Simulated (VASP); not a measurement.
# Ca (Pm-3m) in VASP: further runs, part 2 of 2

VASP 6.6.1. The steps go on from the part before.

## Step 3: Single point, PBE (42.53 Å³/atom)

This run uses another cell than the first one, of 42.53 Å³/atom.

The input, INCAR:

```
  PREC = Accurate
  ENCUT = 520
  EDIFF = 1E-7
  ISMEAR = -1
  SIGMA = 0.05
  LREAL = F
  LASPH = T
  NELM = 100
  ALGO = Normal
  ISIF = 2
  LWAVE = F
  LCHARG = F
  GGA = PE
  NBANDS = 11
```

The input, KPOINTS:

```
regular mesh
0
Gamma
  13 13 13
```

The input, POSCAR:

```
Ca
1.0
    3.4905708024      0.0000000000      0.0000000000
    0.0000000000      3.4905708024      0.0000000000
    0.0000000000      0.0000000000      3.4905708024
Ca
1
Direct
    0.0000000000      0.0000000000      0.0000000000
```

Potentials or basis: VASP PAW PBE potentials, release 64 (Ca_sv).

On the command line:

```bash
> cat potpaw_PBE.64/Ca_sv/POTCAR > POTCAR
> mpirun -np 1 vasp_std > vasp.out
```

OUTCAR:

```text
PREC = Accurate
   ENCUT = 520
   EDIFF = 1E-7
   ISMEAR = -1
   LREAL = F
   LASPH = T
   NELM = 100
   ISIF = 2
   GGA = PE

 ion  position               nearest neighbor table
   1  0.000  0.000  0.000-

  LATTYP: Found a simple cubic cell.
 ALAT       =     3.4905708024

  Lattice vectors:

 A1 = (   3.4905708024,   0.0000000000,   0.0000000000)
 A2 = (   0.0000000000,   3.4905708024,   0.0000000000)
 A3 = (   0.0000000000,   0.0000000000,   3.4905708024)

Analysis of symmetry for initial positions (statically):
=====================================================================
 Subroutine PRICEL returns:
 Original cell was already a primitive cell.

 Routine SETGRP: Setting up the symmetry group for a
 simple cubic supercell.

 Subroutine GETGRP returns: Found 48 space group operations
 (whereof 48 operations were pure point group operations)
 out of a pool of 48 trial point group operations.

The static configuration has the point symmetry O_h .

Analysis of symmetry for dynamics (positions and initial velocities):
=====================================================================
 Subroutine PRICEL returns:
 Original cell was already a primitive cell.

 Routine SETGRP: Setting up the symmetry group for a
 simple cubic supercell.

 Subroutine GETGRP returns: Found 48 space group operations
 (whereof 48 operations were pure point group operations)
 out of a pool of 48 trial point group operations.

The dynamic configuration has the point symmetry O_h .

 Subroutine INISYM returns: Found 48 space group operations
 (whereof 48 operations are pure point group operations),
 and found     1 'primitive' translations

----------------------------------------------------------------------------------------

                                     Primitive cell

  volume of cell :      42.5294

  direct lattice vectors                    reciprocal lattice vectors
     3.490570802  0.000000000  0.000000000     0.286486095  0.000000000  0.000000000
     0.000000000  3.490570802  0.000000000     0.000000000  0.286486095  0.000000000
     0.000000000  0.000000000  3.490570802     0.000000000  0.000000000  0.286486095

  length of vectors
     3.490570802  3.490570802  3.490570802     0.286486095  0.286486095  0.286486095

  position of ions in fractional coordinates (direct lattice)
     0.000000000  0.000000000  0.000000000

  ion indices of the primitive-cell ions
   primitive index   ion index
                 1           1

----------------------------------------------------------------------------------------

 KPOINTS: regular mesh

Automatic generation of k-mesh.
 Grid dimensions read from file:
 generate k-points for:   13   13   13

 Generating k-lattice:

  Cartesian coordinates                     Fractional coordinates (reciprocal lattice)
     0.022037392  0.000000000  0.000000000     0.076923077  0.000000000  0.000000000
     0.000000000  0.022037392  0.000000000     0.000000000  0.076923077  0.000000000
     0.000000000  0.000000000  0.022037392     0.000000000  0.000000000  0.076923077

  Length of vectors
     0.022037392  0.022037392  0.022037392

  Shift w.r.t. Gamma in fractional coordinates (k-lattice)
     0.000000000  0.000000000  0.000000000

 Subroutine IBZKPT returns following result:
 ===========================================

 Found     84 irreducible k-points:

 Following reciprocal coordinates:
            Coordinates               Weight
  0.000000  0.000000  0.000000      1.000000
  0.076923  0.000000  0.000000      6.000000
  0.153846  0.000000  0.000000      6.000000
  0.230769  0.000000  0.000000      6.000000
  0.307692  0.000000  0.000000      6.000000
  0.384615  0.000000  0.000000      6.000000
[... 16 lines left out ...]
  0.307692  0.307692  0.000000     12.000000
  0.384615  0.307692  0.000000     24.000000
 [... further k-points ...]
   k-points           NKPTS =     84   k-points in BZ     NKDIM =     84   number of bands    NBANDS=     11
   number of dos      NEDOS =    301   number of ions     NIONS =      1
   total plane-waves  NPLWV =  21952
   dimension x,y,z NGX =    28 NGY =   28 NGZ =   28
   dimension x,y,z NGXF=    56 NGYF=   56 NGZF=   56
   ions per type =               1
   NGX,Y,Z   is equivalent  to a cutoff of  13.34, 13.34, 13.34 a.u.
   NGXF,Y,Z  is equivalent  to a cutoff of  26.67, 26.67, 26.67 a.u.
 SYSTEM =  unknown system
   PREC   = accura    normal or accurate (medium, high low for compatibility)
   ISTART =      0    job   : 0-new  1-cont  2-samecut
   ICHARG =      2    charge: 1-file 2-atom 10-const
   ISPIN  =      1    spin polarized calculation?
   LNONCOLLINEAR =      F non collinear calculations
   LSORBIT =      F    spin-orbit coupling
   LASPH  =      T    aspherical Exc in radial PAW
   ENCUT  =  520.0 eV  38.22 Ry    6.18 a.u.   6.49  6.49  6.49*2*pi/ulx,y,z
   NELM   =    100;   NELMIN=  2; NELMDL= -5     # of ELM steps
   EDIFF  = 0.1E-06   stopping-criterion for ELM
   LREAL  =      F    real-space projection
   EDIFFG = 0.1E-05   stopping-criterion for IOM
   NSW    =      0    number of steps for IOM
   IBRION =     -1    ionic relax: 0-MD 1-quasi-New 2-CG
   NFREE  =      0    steps in history (QN), initial steepest desc. (CG)
   ISIF   =      2    stress and relaxation
   ISYM   =      2    0-nonsym 1-usesym 2-fastsym
   POTIM  = 0.5000    time-step for ionic-motion
   TEBEG  =    0.0;   TEEND  =   0.0 temperature during run
   PSTRESS=    0.0 pullay stress
   NELECT =      10.0000    total number of electrons
   NUPDOWN=      -1.0000    fix difference up-down
   EMIN   =  10.00;   EMAX   =-10.00  energy-range for DOS
   EFERMI =   0.00;   METHOD = LEGACY
   ISMEAR =    -1;   SIGMA  =   0.05  broadening in eV -4-tet -1-fermi 0-gaus
   EFERMI_NEDOS =   21; number of points for ismear=-14 and -15
   IALGO  =     38    algorithm
   IMIX   =      4    mixing-type and parameters
     AMIX     =   0.40;   BMIX     =  1.00
     AMIX_MAG =   1.60;   BMIX_MAG =  1.00
  volume/ion in A,a.u.               =      42.53       287.00
  Fermi-wavevector in a.u.,A,eV,Ry     =   1.010443  1.909460 13.891474  1.020995
  Thomas-Fermi vector in A             =   2.143432
   LORBIT       =      0    0 simple, 1 ext, 2 COOP (PROOUT), +10 PAW based schemes
   GGA     = PE    functional components
   LHFCALC =     F    Hartree Fock is set to
   AEXX    =    0.0000 exact exchange contribution
   IVDW    =     0    specifies the selected vdW correction
   LEPSILON=     F    determine dielectric tensor
   LRPA    =     F    only Hartree local field effects (RPA)
 non-spin polarized calculation
  energy-cutoff  :      520.00
  volume of cell :       42.53
 maximum number of plane-waves:      1189
 NGX is ok and might be reduce to    28
   NGX = 13   NGY = 13   NGZ = 13

 number of electron      10.0000000 magnetization

 number of electron       9.9999998 magnetization

 Free energy of the ion-electron system (eV)
  ---------------------------------------------------
  ext. energy  EPLUGINS =         0.00000000
  ---------------------------------------------------
  free energy    TOTEN  =        -1.53988279 eV

  energy without entropy =       -1.53190510  energy(sigma->0) =       -1.53589395

 E-fermi :   1.8179     XC(G=0):  -7.6886

 val. band max:        1.8041889839   @ k =   0.4615   0.2308   0.0769
 cond. band min:       1.8212196167   @ k =   0.3846   0.3846   0.3077
 fundamental gap:      0.0170306328
 Fermi energy:         1.8178788658

 k-point     1 :       0.0000    0.0000    0.0000
  band No.  band energies     occupation
      1     -40.3504      2.00000
      2     -21.2357      2.00000
      3     -21.2357      2.00000
      4     -21.2357      2.00000
      5      -2.0274      2.00000
      6       2.6642      0.00000
      7       2.6642      0.00000
      8       5.9686      0.00000
      9       5.9686      0.00000
     10       5.9686      0.00000
     11      10.5338      0.00000
[... 309 lines left out ...]
 k-point    24 :       0.3846    0.3077    0.0000
  band No.  band energies     occupation
      1     -40.3204      2.00000
      2     -21.4120      2.00000
      3     -21.3648      2.00000
      4     -21.2065      2.00000
      5       0.8449      2.00000
      6       2.4113      0.00001
      7       3.6946      0.00000
      8       4.2511      0.00000
      9       5.0309      0.00000
     10       5.2979      0.00000
     11       7.3328      0.00000

 [... further k-points ...]

------------------------ aborting loop because EDIFF is reached ----------------------------------------

  FORCE on cell =-STRESS in cart. coord.  units (eV):
  Direction    XX          YY          ZZ          XY          YZ          ZX
  --------------------------------------------------------------------------------------
  -------------------------------------------------------------------------------------
  Total        0.0807498      0.0807498      0.0807498      0.0000000      0.0000000      0.0000000
  in kB        3.0420250      3.0420250      3.0420250      0.0000000      0.0000000      0.0000000
  external PRESSURE =       3.0420250 kB  Pullay stress =       0.0000000 kB

 VOLUME and BASIS-vectors are now :
 -----------------------------------------------------------------------------
  energy-cutoff  :      520.00
  volume of cell :       42.53
      direct lattice vectors                 reciprocal lattice vectors
     3.490570802  0.000000000  0.000000000     0.286486095  0.000000000  0.000000000
     0.000000000  3.490570802  0.000000000     0.000000000  0.286486095  0.000000000
     0.000000000  0.000000000  3.490570802     0.000000000  0.000000000  0.286486095

 POSITION                                       TOTAL-FORCE (eV/Angst)
 -----------------------------------------------------------------------------------
      0.00000      0.00000      0.00000         0.000000      0.000000      0.000000
 -----------------------------------------------------------------------------------
    total drift:                               -0.000000     -0.000000     -0.000000

  FREE ENERGIE OF THE ION-ELECTRON SYSTEM (eV)
  ---------------------------------------------------
  free  energy   TOTEN  =        -1.5398827860 eV

  energy  without entropy=       -1.5319051048  energy(sigma->0) =       -1.53589395
```

OSZICAR:

```text
N       E                     dE             d eps       ncg     rms          rms(c)
DAV:   1     0.669205883179E+02    0.66921E+02   -0.50113E+03  1848   0.821E+02
DAV:   2     0.921451999318E-02   -0.66911E+02   -0.66286E+02  2028   0.209E+02
DAV:   3    -0.147921443023E+01   -0.14884E+01   -0.14740E+01  2689   0.307E+01
DAV:   4    -0.155043878432E+01   -0.71224E-01   -0.71069E-01  2353   0.519E+00
DAV:   5    -0.155160208964E+01   -0.11633E-02   -0.11632E-02  2639   0.595E-01    0.228E+00
DAV:   6    -0.154309005161E+01    0.85120E-02   -0.11136E-02  2209   0.117E+00    0.139E+00
DAV:   7    -0.154024911568E+01    0.28409E-02   -0.17150E-02  2029   0.156E+00    0.123E-01
DAV:   8    -0.153985559319E+01    0.39352E-03   -0.22341E-03  2025   0.413E-01    0.353E-02
DAV:   9    -0.153988368332E+01   -0.28090E-04   -0.16640E-04  2646   0.108E-01    0.605E-03
DAV:  10    -0.153988342357E+01    0.25975E-06   -0.51568E-06  2036   0.150E-02    0.144E-03
DAV:  11    -0.153988308727E+01    0.33630E-06   -0.65584E-07  2641   0.450E-03    0.264E-03
DAV:  12    -0.153988282778E+01    0.25949E-06   -0.72029E-08  1261   0.312E-03    0.507E-04
DAV:  13    -0.153988278597E+01    0.41817E-07   -0.12633E-08  1044   0.113E-03
   1 F= -.15398828E+01 E0= -.15358939E+01  d E =-.797768E-02
```

It took 38 s on 1 thread of Intel Xeon Platinum 8259CL at 2.50GHz (Skylake/Cascade Lake), shared host; peak memory 0.17 GiB.

Results:

- Free energy: -1.5399 eV
- Pressure: 0.3 GPa
- Band gap on the k mesh: zero (bands 5 and 6 overlap by 0.96 eV)

## Step 4: Single point, PBE

This run uses another cell than the first one, of 43.62 Å³/atom.

The input, INCAR:

```
SYSTEM = Ca
PREC = Accurate ; ENCUT = 520
EDIFF = 1E-6 ; ISMEAR = -1
SIGMA = 0.05 ; LREAL = .False.
LASPH = .True. ; NELM = 100
ALGO = Normal ; ISIF = 2
LWAVE = .False. ; LCHARG = .True.
GGA = PE ; LELF = .True.
LVHAR = .True. ; NBANDS = 11
```

The input, KPOINTS:

```
regular mesh
0
Gamma
  13 13 13
  0 0 0
```

The input, POSCAR:

```
Ca
1.0
    3.5201533213      0.0000000000      0.0000000000
    0.0000000000      3.5201533213      0.0000000000
    0.0000000000      0.0000000000      3.5201533213
Ca
1
Direct
    0.0000000000      0.0000000000      0.0000000000
```

On the command line:

```bash
> cat potpaw_PBE.64/Ca_sv/POTCAR > POTCAR
> mpirun -np 1 vasp_std > vasp.out
```

Wall time 30 s (1 thread of Intel Xeon Platinum 8259CL at 2.50GHz (Skylake/Cascade Lake), shared host); peak memory 0.18 GiB.

The run converged. Its results:

```yaml
Free_energy: -1.5411 eV
Pressure: 0.0 GPa
Band_gap_on_the_k_mesh: zero (bands 5 and 6 overlap by 0.98 eV)
```

Levels at points of the mesh, in eV from the Fermi level:
| k point | band 2 | band 3 | band 4 | band 5 | band 6 | band 7 | band 8 | band 9 |
| --- | --- | --- | --- | --- | --- | --- | --- | --- |
| (0.00, 0.00, 0.00) | -23.11 | -23.11 | -23.11 | -3.81 | 0.84 | 0.84 | 4.06 | 4.06 |

## Step 5: Single point, PBE (44.71 Å³/atom)

This run uses another cell than the first one, of 44.71 Å³/atom.

The input, INCAR:

```
PREC = Accurate
ENCUT = 520
EDIFF = 1E-6
ISMEAR = -1
SIGMA = 0.05
LREAL = False
LASPH = True
NELM = 100
ALGO = Normal
ISIF = 2
LWAVE = False
LCHARG = True
GGA = PE
LELF = True
LVHAR = True
NBANDS = 11
```

The input, KPOINTS:

```
Automatic mesh
0
Gamma
  13 13 13
```

The input, POSCAR:

```
Ca
1.0
    3.5492468169      0.0000000000      0.0000000000
    0.0000000000      3.5492468169      0.0000000000
    0.0000000000      0.0000000000      3.5492468169
Ca
1
Direct
    0.0000000000      0.0000000000      0.0000000000
```

Potentials or basis: VASP PAW PBE potentials, release 64 (Ca_sv).

On the command line:

```bash
> cat potpaw_PBE.64/Ca_sv/POTCAR > POTCAR
> mpirun -np 1 vasp_std > vasp.out
```

OUTCAR:

```text
PREC = Accurate
   ENCUT = 520
   EDIFF = 1E-6
   ISMEAR = -1
   LREAL = False
   LASPH = True
   NELM = 100
   ISIF = 2
   GGA = PE

 ion  position               nearest neighbor table
   1  0.000  0.000  0.000-

  LATTYP: Found a simple cubic cell.
 ALAT       =     3.5492468169

  Lattice vectors:

 A1 = (   3.5492468169,   0.0000000000,   0.0000000000)
 A2 = (   0.0000000000,   3.5492468169,   0.0000000000)
[... 515 lines left out ...]
      9       4.7305      0.00000
     10       4.9817      0.00000
     11       6.9003      0.00000

 [... further k-points ...]

------------------------ aborting loop because EDIFF is reached ----------------------------------------

  FORCE on cell =-STRESS in cart. coord.  units (eV):
  Direction    XX          YY          ZZ          XY          YZ          ZX
  --------------------------------------------------------------------------------------
  -------------------------------------------------------------------------------------
  Total       -0.0741098     -0.0741098     -0.0741098     -0.0000000      0.0000000     -0.0000000
  in kB       -2.6556931     -2.6556931     -2.6556931     -0.0000000      0.0000000     -0.0000000
  external PRESSURE =      -2.6556931 kB  Pullay stress =       0.0000000 kB

 VOLUME and BASIS-vectors are now :
 -----------------------------------------------------------------------------
  energy-cutoff  :      520.00
  volume of cell :       44.71
      direct lattice vectors                 reciprocal lattice vectors
     3.549246817  0.000000000  0.000000000     0.281749918  0.000000000  0.000000000
     0.000000000  3.549246817  0.000000000     0.000000000  0.281749918  0.000000000
     0.000000000  0.000000000  3.549246817     0.000000000  0.000000000  0.281749918

 POSITION                                       TOTAL-FORCE (eV/Angst)
 -----------------------------------------------------------------------------------
      0.00000      0.00000      0.00000         0.000000      0.000000      0.000000
 -----------------------------------------------------------------------------------
    total drift:                               -0.000000     -0.000000     -0.000000

  FREE ENERGIE OF THE ION-ELECTRON SYSTEM (eV)
  ---------------------------------------------------
  free  energy   TOTEN  =        -1.5404650295 eV

  energy  without entropy=       -1.5324270347  energy(sigma->0) =       -1.53644603
```

stdout:

```text
POSCAR found type information on POSCAR Ca
 POSCAR found :  1 types and       1 ions
 scaLAPACK will be used
 LDA part: xc-table for (Slater+PW92), standard interpolation
 POSCAR, INCAR and KPOINTS ok, starting setup
 FFT: planning ... GRIDC
 FFT: planning ... GRID_SOFT
 FFT: planning ... GRID
 WAVECAR not read
 entering main loop
```

Wall time 27 s (1 thread of Intel Xeon Platinum 8259CL at 2.50GHz (Skylake/Cascade Lake), shared host); peak memory 0.18 GiB.

What came out:

```yaml
Free_energy: -1.5405 eV
Pressure: -0.3 GPa
Band_gap_on_the_k_mesh: zero (bands 5 and 6 overlap by 1.01 eV)
```

## Step 6: Single point, PBE (45.80 Å³/atom)

This run uses another cell than the first one, of 45.80 Å³/atom.

The input, INCAR:

```
ALGO = Normal
EDIFF = 1E-7
ENCUT = 520
GGA = PE
ISIF = 2
ISMEAR = -1
LASPH = T
LCHARG = F
LREAL = F
LWAVE = F
NBANDS = 11
NELM = 60
PREC = Accurate
SIGMA = 0.05
```

The input, KPOINTS:

```
k-points
0
Gamma
  13 13 13
```

The input, POSCAR:

```
Ca
1.0
    3.5778710112      0.0000000000      0.0000000000
    0.0000000000      3.5778710112      0.0000000000
    0.0000000000      0.0000000000      3.5778710112
Ca
1
Direct
    0.0000000000      0.0000000000      0.0000000000
```

Potentials or basis: VASP PAW PBE potentials, release 64 (Ca_sv).

On the command line:

```bash
> cat potpaw_PBE.64/Ca_sv/POTCAR > POTCAR
> mpirun -np 1 vasp_std > vasp.out
```

Wall time 40 s (1 thread of Intel Xeon Platinum 8259CL at 2.50GHz (Skylake/Cascade Lake), shared host); peak memory 0.18 GiB.

The run converged. Its results:

```yaml
Free_energy: -1.5381 eV
Pressure: -0.5 GPa
Band_gap_on_the_k_mesh: zero (bands 5 and 6 overlap by 1.03 eV)
```

Levels at points of the mesh, in eV from the Fermi level:
```csv
k point,band 3,band 4,band 5,band 6,band 7,band 8
"(0.00, 0.00, 0.00)",-23.22,-23.22,-3.75,0.83,0.83,3.89
```

## Step 7: Summary

| cell | gap on the mesh (eV) | pressure (GPa) |
| --- | --- | --- |
| a = 3.460 Å, 1 atom | none | 0.6 |
| a = 3.491 Å, 1 atom | none | 0.3 |
| a = 3.520 Å, 1 atom | none | 0.0 |
| a = 3.549 Å, 1 atom | none | -0.3 |
| a = 3.578 Å, 1 atom | none | -0.5 |

Alike in all rows: task single point; level PBE; potentials or basis VASP PAW PBE potentials, release 64 (Ca_sv); no spin polarisation; k mesh 13 × 13 × 13; cutoff (eV) 520; smearing fermi-dirac 0.05 eV.

Absolute energies hang on the potentials; compare differences alone.

The gap in the log of VASP goes by the Fermi energy; the results here count the filled bands.